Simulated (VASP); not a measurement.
A run of VASP 6.6.1 is set up as follows.

The input INCAR:

```
ALGO = Normal
EDIFF = 1E-6
ENCUT = 520
GGA = PE
GGA_COMPAT = False
ISIF = 2
ISMEAR = -1
LASPH = True
LCHARG = False
LREAL = Auto
LWAVE = False
NBANDS = 84
NELECT = 126.0
NELM = 120
PREC = Accurate
SIGMA = 0.01
```

KPOINTS

```
Automatic mesh
0
Gamma
  1 1 1
  0.25 0.25 0.25
```

POSCAR

```
Al15N16
1.0
    6.2604124000      0.0000000600      0.0000000000
   -3.1302062500      5.4216761500      0.0000000000
    0.0000000000      0.0000000000     10.0361163400
Al N
15 16
Direct
    0.3333333300      0.1666666700      0.2496174300
    0.3333333300      0.1666666700      0.7496174300
    0.1666666700      0.3333333300      0.9996174300
    0.3333333300      0.6666666700      0.2496174300
    0.1666666700      0.8333333300      0.4996174300
    0.3333333300      0.6666666700      0.7496174300
    0.1666666700      0.8333333300      0.9996174300
    0.8333333300      0.1666666700      0.2496174300
    0.6666666700      0.3333333300      0.4996174300
    0.8333333300      0.1666666700      0.7496174300
    0.6666666700      0.3333333300      0.9996174300
    0.8333333300      0.6666666700      0.2496174300
    0.6666666700      0.8333333300      0.4996174300
    0.8333333300      0.6666666700      0.7496174300
    0.6666666700      0.8333333300      0.9996174300
    0.3333333300      0.1666666700      0.4403825700
    0.1666666700      0.3333333300      0.1903825700
    0.3333333300      0.1666666700      0.9403825700
    0.1666666700      0.3333333300      0.6903825700
    0.3333333300      0.6666666700      0.4403825700
    0.1666666700      0.8333333300      0.1903825700
    0.3333333300      0.6666666700      0.9403825700
    0.1666666700      0.8333333300      0.6903825700
    0.8333333300      0.1666666700      0.4403825700
    0.6666666700      0.3333333300      0.1903825700
    0.8333333300      0.1666666700      0.9403825700
    0.6666666700      0.3333333300      0.6903825700
    0.8333333300      0.6666666700      0.4403825700
    0.6666666700      0.8333333300      0.1903825700
    0.8333333300      0.6666666700      0.9403825700
    0.6666666700      0.8333333300      0.6903825700
```

Potentials or basis: VASP PAW PBE potentials, release 64 (Al, N).

Run with:

```bash
$ cat potpaw_PBE.64/Al/POTCAR potpaw_PBE.64/N/POTCAR > POTCAR
$ mpirun -np 1 vasp_std > vasp.out
```

(1) Predict the largest force.

Answers

(1) 1.794 eV/Å.

Caveat: the k points lie up to 1.16 Å⁻¹ apart, too coarse for converged energies, forces and pressures; the cell carries a net charge on a neutralising background, which shifts energy and pressure.

Cost: the PBE single point behind this (31 atoms in its input) took 3.9 min (wall time) on one MPI rank of Intel Xeon 8481C. The host was shared with other jobs, which can slow a run.
